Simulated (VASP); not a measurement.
Here is a VASP 6.6.1 calculation.

INCAR

```
PREC = Accurate ; ENCUT = 520
EDIFF = 1E-6 ; ISMEAR = 0
SIGMA = 0.03 ; LREAL = Auto
LASPH = True ; NELM = 120
ALGO = Normal ; ISIF = 2
LWAVE = False ; LCHARG = False
GGA = PS ; NBANDS = 191
GGA_COMPAT = False ; NELMDL = -8
```

KPOINTS

```
Automatic mesh
0
Gamma
  1 1 1
```

File POSCAR:

```
Al36H2SN36
1.0
    9.3360000000      0.0000000000      0.0000000000
    0.0000000000      9.9640000000      0.0000000000
    0.0000000000      0.0000000000     21.7884991320
Al N S H
36 36 1 2
Direct
    0.1666666700      0.0000000000      0.1147394300
    0.0000000000      0.2500000000      0.1559702200
   -0.0002320200      0.0057964600      0.2392298200
    0.1682525600      0.2543172800      0.2792105600
    0.1659375900      0.0048353600      0.3647278800
    0.0025805200      0.2653428300      0.3934167900
    0.1666666700      0.5000000000      0.1147394300
    0.0000000000      0.7500000000      0.1559702200
   -0.0002041800      0.5039763300      0.2393654100
    0.1662445200      0.7563399400      0.2777857500
    0.1620362300      0.5010886600      0.3630563800
    0.0001276000      0.7678642000      0.3914869800
    0.5000000000      0.0000000000      0.1147394300
    0.3333333300      0.2500000000      0.1559702200
    0.3333322000      0.0054353000      0.2390763100
    0.4983519700      0.2542753200      0.2792741100
    0.5007669600      0.0047785700      0.3647825300
    0.3331539600      0.2505001100      0.4058525500
    0.5000000000      0.5000000000      0.1147394300
    0.3333333300      0.7500000000      0.1559702200
    0.3333387000      0.5052150500      0.2386720000
    0.5004250700      0.7563852200      0.2778015700
    0.5045645600      0.5011536400      0.3630741200
    0.3332966700      0.7706071400      0.3893323000
    0.8333333300      0.0000000000      0.1147394300
    0.6666666700      0.2500000000      0.1559702200
    0.6668897200      0.0058191500      0.2392292400
    0.8333706500      0.2553462000      0.2791526800
    0.8332991500      0.0026583500      0.3656066500
    0.6642335100      0.2655927600      0.3933108500
    0.8333333300      0.5000000000      0.1147394300
    0.6666666700      0.7500000000      0.1559702200
    0.6668458300      0.5039470100      0.2393840200
    0.8333263600      0.7556712800      0.2783650300
    0.8334138100      0.5005500400      0.3662982200
    0.6665910500      0.7677098900      0.3915011900
    0.1666666700      0.1885000000      0.1147394300
    0.0000000000      0.4385000000      0.1559702200
    0.0001854500      0.1956928400      0.2404259800
    0.1681485000      0.4453132800      0.2789374500
    0.1687437000      0.1951265700      0.3623228300
    0.0008853000      0.4430835900      0.4015527700
    0.1666666700      0.6885000000      0.1147394300
    0.0000000000      0.9385000000      0.1559702200
   -0.0000979900      0.6941319000      0.2402862200
    0.1665394300      0.9457855100      0.2784546900
    0.1670530700      0.6914786200      0.3630042900
    0.0005208000      0.9440751900      0.4003339900
    0.5000000000      0.1885000000      0.1147394300
    0.3333333300      0.4385000000      0.1559702200
    0.3333430300      0.1947805000      0.2396376900
    0.4984980200      0.4452689300      0.2789667500
    0.4978793000      0.1951316900      0.3625110600
    0.3333255000      0.4430140800      0.4010163700
    0.5000000000      0.6885000000      0.1147394300
    0.3333333300      0.9385000000      0.1559702200
    0.3333503100      0.6949552700      0.2402617200
    0.5001276500      0.9458538800      0.2784852200
    0.4995804300      0.6915245700      0.3630010800
    0.3333096600      0.9455427300      0.3995913000
    0.8333333300      0.1885000000      0.1147394300
    0.6666666700      0.4385000000      0.1559702200
    0.6664402300      0.1957241100      0.2404699000
    0.8333449400      0.4455290900      0.2793954700
    0.8333453900      0.1936391400      0.3642902700
    0.6658292800      0.4432807900      0.4015423200
    0.8333333300      0.6885000000      0.1147394300
    0.6666666700      0.9385000000      0.1559702200
    0.6667413100      0.6941218800      0.2402959600
    0.8333184700      0.9458255600      0.2787738700
    0.8333923100      0.6919071200      0.3632938200
    0.6661657300      0.9439304700      0.4003687700
    0.3312457600      0.2053328600      0.5062917400
    0.3318376400      0.0724028400      0.4917983900
    0.3332311300      0.4726943400      0.4461481500
```

Potentials or basis: VASP PAW PBE potentials, release 64 (Al, N, S, H).

Run with:

```bash
$ cat potpaw_PBE.64/Al/POTCAR potpaw_PBE.64/N/POTCAR potpaw_PBE.64/S/POTCAR potpaw_PBE.64/H/POTCAR > POTCAR
$ mpirun -np 1 vasp_gam > vasp.out
```

Problem. Estimate the largest force.

Solution. 2.606 eV/Å.

Problem. Predict the band gap on the k mesh.

Solution. 1.54 eV.

Forces in eV/Å, atoms in the order of the input:
```
Al   0.008  1.540  2.101
Al   0.004 -1.245 -1.512
Al   0.001 -0.005 -0.031
Al   0.001  0.001  0.019
Al  -0.004  0.012  0.030
Al  -0.005 -0.008 -0.019
Al  -0.010  1.517  2.085
Al  -0.013 -1.217 -1.592
Al   0.007 -0.009 -0.027
Al   0.003 -0.012  0.026
Al   0.029 -0.009  0.035
Al  -0.003 -0.032 -0.028
Al  -0.003  1.541  2.094
Al  -0.002 -1.266 -1.598
Al  -0.001 -0.003 -0.030
Al   0.001 -0.003  0.023
Al   0.002  0.015  0.037
Al  -0.003 -0.013  0.060
Al   0.015  1.518  2.078
Al  -0.003 -1.166 -1.648
Al   0.000 -0.006 -0.025
Al   0.002 -0.008  0.024
Al  -0.032 -0.010  0.031
Al   0.001 -0.034 -0.036
Al  -0.004  1.528  2.091
Al  -0.001 -1.245 -1.508
Al   0.002 -0.004 -0.030
Al  -0.004 -0.006  0.029
Al   0.000  0.009  0.017
Al  -0.005 -0.011 -0.014
Al  -0.005  1.522  2.116
Al   0.016 -1.220 -1.593
Al  -0.002 -0.007 -0.027
Al  -0.001 -0.011  0.027
Al  -0.005  0.004  0.027
Al   0.004 -0.028 -0.033
N   -0.015 -0.524  0.623
N    0.014  0.246 -1.077
N    0.003  0.009 -0.010
N   -0.008  0.003  0.004
N    0.001  0.000  0.006
N   -0.015  0.010 -0.064
N    0.006 -0.550  0.665
N   -0.007  0.227 -1.114
N    0.000  0.009 -0.009
N    0.002  0.000  0.020
N    0.000  0.016 -0.001
N   -0.003  0.009 -0.059
N    0.016 -0.525  0.623
N    0.000  0.257 -1.157
N   -0.001  0.007 -0.017
N    0.007  0.005  0.004
N    0.002  0.004 -0.005
N   -0.002 -0.058 -0.195
N   -0.005 -0.550  0.665
N    0.001  0.197 -1.164
N    0.000  0.010 -0.010
N   -0.001 -0.002  0.018
N   -0.001  0.012  0.001
N    0.000  0.041 -0.028
N   -0.001 -0.524  0.642
N   -0.013  0.246 -1.074
N    0.000  0.008 -0.012
N    0.000  0.002  0.018
N    0.002  0.009  0.001
N    0.014  0.009 -0.063
N    0.000 -0.550  0.652
N    0.007  0.228 -1.112
N    0.001  0.009 -0.009
N    0.001  0.000  0.020
N   -0.001  0.013  0.000
N    0.005  0.008 -0.061
S    0.001  0.062 -0.042
H   -0.001 -0.039 -0.042
H    0.001  0.039  0.167
```

Caveat: the k points lie up to 0.67 Å⁻¹ apart; there is no dipole correction, which matters where the two faces differ; the PAW data sets were made with another functional, which shifts forces and pressure a little.

The PBEsol single point behind this (75 atoms in its input) took 26 min of wall time on one MPI rank of Intel Xeon (Emerald Rapids). The host was shared with other jobs, which can slow a run.
